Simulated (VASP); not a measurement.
# La3Pb (P1) in VASP: a series of runs, part 2 of 2

VASP 6.6.1. The steps go on from the part before.

### Step 5. Single point, LDA

This run uses another cell than the first one, of 32.80 Å³/atom.

INCAR

```
  ALGO = Normal
  EDIFF = 1E-6
  ENCUT = 520
  GGA = CA
  ISIF = 2
  ISMEAR = 1
  LASPH = True
  LCHARG = True
  LELF = True
  LREAL = False
  LVHAR = True
  LWAVE = False
  NBANDS = 32
  NELM = 60
  PREC = Accurate
  SIGMA = 0.1
```

KPOINTS

```
k-points
0
Gamma
  3 3 3
```

POSCAR

```
La3Pb
1.0
    5.1174106979      0.0397860900     -0.0184105824
    0.0397860900      5.0565195496      0.1119960403
   -0.0184105824      0.1119960403      5.0738383184
La Pb
3 1
Direct
    0.4762900000      0.5307600000      0.9932300000
    0.5172000000      0.9992900000      0.4976500000
    0.0268500000      0.4918600000      0.5118100000
    0.9739500000      0.0021900000      0.0210400000
```

Potentials or basis: VASP PAW LDA potentials, release 64 (La, Pb_d).

Command:

```
$ cat potpaw_LDA.64/La/POTCAR potpaw_LDA.64/Pb_d/POTCAR > POTCAR
$ mpirun -np 1 vasp_std > vasp.out
```

OUTCAR:

```text
EDIFF = 1E-6
   ENCUT = 520
   GGA = CA
   ISIF = 2
   ISMEAR = 1
   LASPH = True
   LREAL = False
   NELM = 60
   PREC = Accurate

 ion  position               nearest neighbor table
   1  0.476  0.531  0.993-   3 3.36   2 3.39   4 3.49   3 3.51   4 3.52   2 3.57   2 3.63   4 3.66
                             4 3.74
   2  0.517  0.999  0.498-   4 3.38   1 3.39   3 3.51   4 3.53   1 3.57   3 3.62   3 3.63   1 3.63
                             3 3.64   4 3.67   4 3.86
   3  0.027  0.492  0.512-   1 3.36   1 3.51   2 3.51   4 3.51   4 3.51   4 3.60   2 3.62   2 3.63
                             2 3.64   4 3.74
   4  0.974  0.002  0.021-   2 3.38   1 3.49   3 3.51   3 3.51   1 3.52   2 3.53   3 3.60   1 3.66
                             2 3.67   1 3.74   3 3.74   2 3.86

  LATTYP: Found a triclinic cell.
 ALAT       =     5.0751076189
 B/A-ratio  =     1.4251449279
 C/A-ratio  =     1.7649761193
 COS(alpha) =     0.0045998634
 COS(beta)  =     0.5874918424
 COS(gamma) =     0.7066730968

  Lattice vectors:

 A1 = (   0.0184105824,  -0.1119960403,  -5.0738383184)
 A2 = (   5.1358212803,  -0.0722099503,  -5.0922489008)
[... 168 lines left out ...]
  energy without entropy =      -22.28191426  energy(sigma->0) =      -22.29118064

 E-fermi :   8.2624     XC(G=0): -10.2274

 val. band max:        8.2565940726   @ k =   0.0000   0.0000   0.0000
 cond. band min:       8.2697843113   @ k =   0.0000  -0.3333   0.3333
 fundamental gap:      0.0131902387
 Fermi energy:         8.2623531946

 k-point     1 :       0.0000    0.0000    0.0000
  band No.  band energies     occupation
      1     -24.5580      2.00000
      2     -24.2244      2.00000
      3     -24.2125      2.00000
      4      -8.9660      2.00000
      5      -8.8677      2.00000
      6      -8.7404      2.00000
[... 479 lines left out ...]
     31       9.8171     -0.00000
     32       9.8370     -0.00000

------------------------ aborting loop because EDIFF is reached ----------------------------------------

  FORCE on cell =-STRESS in cart. coord.  units (eV):
  Direction    XX          YY          ZZ          XY          YZ          ZX
  --------------------------------------------------------------------------------------
  -------------------------------------------------------------------------------------
  Total       -2.5364835     -2.5749011     -2.3619063     -0.1913714     -0.4736530     -0.1115412
  in kB      -30.9705704    -31.4396513    -28.8389763     -2.3366527     -5.7833228     -1.3619231
  external PRESSURE =     -30.4163993 kB  Pullay stress =       0.0000000 kB

 VOLUME and BASIS-vectors are now :
 -----------------------------------------------------------------------------
  energy-cutoff  :      520.00
  volume of cell :      131.22
      direct lattice vectors                 reciprocal lattice vectors
     5.117410698  0.039786090 -0.018410582     0.195426081 -0.001554132  0.000743414
     0.039786090  5.056519550  0.111996040    -0.001554132  0.197873581 -0.004373350
    -0.018410582  0.111996040  5.073838318     0.000743414 -0.004373350  0.197188681

 POSITION                                       TOTAL-FORCE (eV/Angst)
 -----------------------------------------------------------------------------------
      2.44020      2.81399      5.09016         0.327340     -0.341753      0.209483
      2.67732      5.12924      2.62739        -0.104562      0.181454      0.061817
      0.14755      2.54549      2.65143        -0.515336      0.067856     -0.085732
      4.98380      0.05218      0.08907         0.292557      0.092443     -0.185568
 -----------------------------------------------------------------------------------
    total drift:                               -0.000611     -0.000020      0.000608

  FREE ENERGIE OF THE ION-ELECTRON SYSTEM (eV)
  ---------------------------------------------------
  free  energy   TOTEN  =       -22.2958138309 eV

  energy  without entropy=      -22.2819142648  energy(sigma->0) =      -22.29118064
```

OSZICAR:

```text
N       E                     dE             d eps       ncg     rms          rms(c)
DAV:   1     0.601589165089E+03    0.60159E+03   -0.16338E+04   896   0.208E+03
DAV:   2     0.121472405924E+03   -0.48012E+03   -0.46423E+03  1248   0.407E+02
DAV:   3    -0.389494665384E+01   -0.12537E+03   -0.12250E+03  1344   0.252E+02
DAV:   4    -0.203395372489E+02   -0.16445E+02   -0.15806E+02  1688   0.912E+01
DAV:   5    -0.223075179738E+02   -0.19680E+01   -0.18943E+01  1792   0.301E+01    0.533E+00
DAV:   6    -0.222675323940E+02    0.39986E-01   -0.40995E+00  1656   0.162E+01    0.252E+00
DAV:   7    -0.222921568346E+02   -0.24624E-01   -0.76966E-01  1792   0.750E+00    0.111E+00
DAV:   8    -0.222934489420E+02   -0.12921E-02   -0.14972E-01  1792   0.286E+00    0.353E-01
DAV:   9    -0.222951713581E+02   -0.17224E-02   -0.32697E-02  1792   0.133E+00    0.194E-01
DAV:  10    -0.222956216549E+02   -0.45030E-03   -0.69121E-03  1792   0.632E-01    0.764E-02
DAV:  11    -0.222957654936E+02   -0.14384E-03   -0.15648E-03  1792   0.280E-01    0.205E-02
DAV:  12    -0.222958024525E+02   -0.36959E-04   -0.42090E-04  1784   0.137E-01    0.101E-02
DAV:  13    -0.222958111215E+02   -0.86690E-05   -0.94215E-05  1504   0.643E-02    0.340E-03
DAV:  14    -0.222958132172E+02   -0.20957E-05   -0.21901E-05  1184   0.316E-02    0.115E-03
DAV:  15    -0.222958138309E+02   -0.61380E-06   -0.59616E-06  1096   0.178E-02
   1 F= -.22295814E+02 E0= -.22291181E+02  d E =-.138996E-01
```

stdout:

```text
POSCAR found type information on POSCAR LaPb
 POSCAR found :  2 types and       4 ions
 scaLAPACK will be used
 LDA part: xc-table for (Slater(with rela. corr.)+CA(PZ))
 , standard interpolation
 POSCAR, INCAR and KPOINTS ok, starting setup
 FFT: planning ... GRIDC
 FFT: planning ... GRID_SOFT
 FFT: planning ... GRID
 WAVECAR not read
 entering main loop
```

It took 58 s on 1 thread of Intel Xeon Platinum 8375C at 2.90GHz (Ice Lake), shared host; peak memory 0.23 GiB.

Results:

* Free energy: -22.2958 eV
* Pressure: -3.0 GPa
* Largest force: 0.527 eV/Å
* Band gap on the k mesh: zero (an odd number of electrons rules out a gap without spin polarisation)

Forces on the atoms (eV/Å):
```
La   0.327 -0.342  0.209
La  -0.105  0.181  0.062
La  -0.515  0.068 -0.086
Pb   0.293  0.092 -0.186
```

Levels at points of the mesh, in eV from the Fermi level:
```
           k point  band 19  band 20  band 21  band 22  band 23  band 24  band 25  band 26  band 27  band 28
(0.00, 0.00, 0.00)    -2.56    -1.19    -1.08    -0.99    -0.98    -0.84    -0.01     0.04     0.21     1.26
```

Caveat: the k points lie up to 0.41 Å⁻¹ apart, too coarse for converged energies and pressures of a metal; spin-orbit coupling is left out, which moves the levels of the heavy elements.

### Step 6. The runs side by side

| cell | gap on the mesh (eV) | pressure (GPa) | largest force (eV/Å) |
| --- | --- | --- | --- |
| a = 5.109, b = 5.050, c = 5.067 Å, angles 87.5, 90.4, 89.1°, 4 atoms, atomic positions A | none | -2.9 | 0.53 |
| a = 5.109, b = 5.050, c = 5.067 Å, angles 87.5, 90.4, 89.1°, 4 atoms, atomic positions B | none | -2.8 | 0.52 |
| a = 5.118, b = 5.058, c = 5.075 Å, angles 87.5, 90.4, 89.1°, 4 atoms, atomic positions C | none | -3.0 | 0.53 |

Alike in all rows: task single point; level LDA; potentials or basis VASP PAW LDA potentials, release 64 (La, Pb_d); no spin polarisation; k mesh 3 × 3 × 3; cutoff (eV) 520; smearing methfessel-paxton 0.1 eV.

Caveats: all runs use coarse meshes; spin-orbit coupling is left out, which moves the levels of the heavy elements.

Absolute energies hang on the potentials; compare differences alone.
